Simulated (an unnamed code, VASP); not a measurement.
# La2O3: VASP beside the unnamed code

```
La O
1.0
     7.38186   -1.89905    0.00000
     7.38186    1.89905    0.00000
    -1.65003    0.00000    9.07550
La O
6 9
Cartesian
  3.1486 0.0000 7.8200
  8.5547 0.0000 4.4699
  9.9651 0.0000 1.2555
  -0.8533 0.0000 7.3694
  4.5590 0.0000 4.6056
  13.9670 0.0000 1.7061
  1.9221 0.0000 5.6930
  1.4191 0.0000 2.5987
  6.6799 0.0000 5.9594
  0.9888 0.0000 8.8473
  12.1249 0.0000 0.2282
  11.1916 0.0000 3.3824
  6.4338 0.0000 3.1161
  11.6946 0.0000 6.4768
  7.3819 0.0000 0.0000
```

Alike in both runs: task electric field gradients; functional PBE; k mesh 6 × 6 × 3; occupations fermi-dirac, width 0.02 eV; no spin polarisation.

```csv
,VASP,unnamed code
version,VASP 6.6.1,unnamed code
potentials or method,"VASP PAW PBE potentials, release 64 (La, O)","plane-wave PAW, scalar-relativistic"
plane-wave cutoff (eV),520,550
valence electrons in the cell,120,120
```

|  | VASP | unnamed code | unnamed code less VASP |
| --- | --- | --- | --- |
| gap on the k mesh at the Fermi level (eV) | 3.45 | 3.43 | -0.011 |
| pressure (GPa) | 0.0 | 0.3 | +0.29 |
| rms of the force components (eV/Å) | 0.011 | 0.010 | -0.0004 |
| size of Vzz on the site where it differs most (V/Å²) | 195.6 | 192.8 | -2.75 |

Atom by atom the forces differ by 0.003 eV/Å (rms over components). With one functional, cell and mesh, what is left measures potentials, basis and numerics.

Spin-orbit coupling is off throughout.

How long it took:

- unnamed code: 74 s of wall time on 1 thread of an Intel Xeon Platinum 8488C (Sapphire Rapids), started by `dft run input.yaml --threads 1 --pin off --max-ram 3072MiB --backend cpu --events-out ev --progress --plain --runs-dir out`.

Each time is that of a single run on a shared host, so it is rough. A time includes anything else that the run computed. The unnamed code was a development build. These times show the scale of the cost.
